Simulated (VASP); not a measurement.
A run of VASP 6.6.1:

The input INCAR:

```
SYSTEM = TiAl
PREC = Accurate ; ENCUT = 600
EDIFF = 1E-7 ; ISMEAR = 0
SIGMA = 0.1 ; LREAL = .FALSE.
LASPH = .TRUE. ; NELM = 100
ALGO = Fast ; ISIF = 3
LWAVE = .FALSE. ; LCHARG = .FALSE.
GGA = PS ; IBRION = 2
NSW = 70 ; EDIFFG = -0.008
PSTRESS = 400.0
```

The input KPOINTS:

```
regular mesh
0
G
  16 16 12
  0 0 0
```

Contents of POSCAR:

```
TiAl
1.0
    2.6063763017      0.0000000000      0.0000000000
    0.0000000000      2.6063763017      0.0000000000
    0.0000000000      0.0000000000      3.7671129213
Ti Al
1 1
Direct
    0.5000000000      0.5000000000      0.5000000000
    0.0000000000      0.0000000000      0.0000000000
```

Potentials or basis: VASP PAW PBE potentials, release 64 (Ti_sv, Al).

Command:

```bash
$ cat potpaw_PBE.64/Ti_sv/POTCAR potpaw_PBE.64/Al/POTCAR > POTCAR
$ mpirun -np 1 vasp_std > vasp.out
```

Hardware: 1 thread of AMD EPYC 9R45 96-Core Processor (Zen 5), with other jobs on the host.

Q: Estimate the wall time of this run.

A: Run time: 7.7 min on 1 thread of AMD EPYC 9R45 96-Core Processor (Zen 5), with other jobs on the host, peak memory 0.24 GiB. Counts: scf iterations 149, k points 315, ion steps 8.
